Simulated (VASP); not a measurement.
Write the native input for VASP 6.6.1 that does the following.

```
Task                   : single point
Functional             : r2SCAN
Potentials or basis    : VASP PAW PBE potentials, release 64 (Ga_d, N)
Cutoff                 : 520 eV
k mesh                 : 10 × 10 × 3
Occupations            : gaussian, width 0.05 eV
Spin                   : no spin polarisation
Dipole correction      : no
Further INCAR settings : ALGO = Normal; EDIFF = 1e-06; NBANDS = 46
```

GaN:

```
Ga N
1.0
    -3.18000    0.00000    0.00000
    -1.59000   -2.75396    0.00000
    -2.78234   -1.60639   10.33200
Ga N
4 4
Direct
  0.80472 0.80472 0.90625
  0.09637 0.09637 0.40625
  0.57553 0.57553 0.15625
  0.28388 0.28388 0.65625
  0.27865 0.27865 0.09375
  0.98700 0.98700 0.59375
  0.46616 0.46616 0.34375
  0.17451 0.17451 0.84375
```

These files were run (other wordings do the same):

POSCAR

```
GaN
1.0
   -3.1799996605      0.0000000000      0.0000000000
   -1.5899998302     -2.7539604900      0.0000000000
   -2.7823407029     -1.6063851538     10.3320000000
Ga N
4 4
Direct
   -0.1952822917     -0.1952822917      0.9062500000
    0.0963677083      0.0963677083      0.4062500000
    0.5755260417      0.5755260417      0.1562500000
    0.2838760417      0.2838760417      0.6562500000
    0.2786489583      0.2786489583      0.0937500000
   -0.0130010417     -0.0130010417      0.5937500000
    0.4661572917      0.4661572917      0.3437500000
    0.1745072917      0.1745072917      0.8437500000
```

INCAR.step1

```
ALGO = Normal ; EDIFF = 1E-4
ENCUT = 520 ; GGA = PE
ISMEAR = 0 ; LASPH = T
LCHARG = F ; LREAL = F
LWAVE = T ; NBANDS = 46
NELM = 100 ; PREC = Accurate
SIGMA = 0.05
```

INCAR.step2

```
ALGO = Normal ; EDIFF = 1E-6
ENCUT = 520 ; ISIF = 2
ISMEAR = 0 ; ISTART = 1
LASPH = T ; LCHARG = T
LELF = T ; LMIXTAU = T
LREAL = F ; LVHAR = T
LWAVE = F ; METAGGA = R2SCAN
NBANDS = 46 ; NELM = 100
PREC = Accurate ; SIGMA = 0.05
```

KPOINTS

```
k-points
0
Gamma
  10 10 3
```

Potentials or basis: VASP PAW PBE potentials, release 64 (Ga_d, N).

Launch:

```bash
$ cat potpaw_PBE.64/Ga_d/POTCAR potpaw_PBE.64/N/POTCAR > POTCAR
$ cp INCAR.step1 INCAR
$ mpirun -np 1 vasp_std > vasp.out
$ cp INCAR.step2 INCAR
$ mpirun -np 1 vasp_std > vasp.out
```

Results of the run:

```json
{
 "Pressure": "0.5 GPa",
 "Largest force": "0.762 eV/Å",
 "Band gap on the k mesh": "1.68 eV"
}
```

Caveat: the PAW data sets were made with another functional, which shifts forces and pressure a little.

Wall time 21 min on 1 thread of Intel Xeon 8259CL (shared host), peak memory 0.39 GiB.
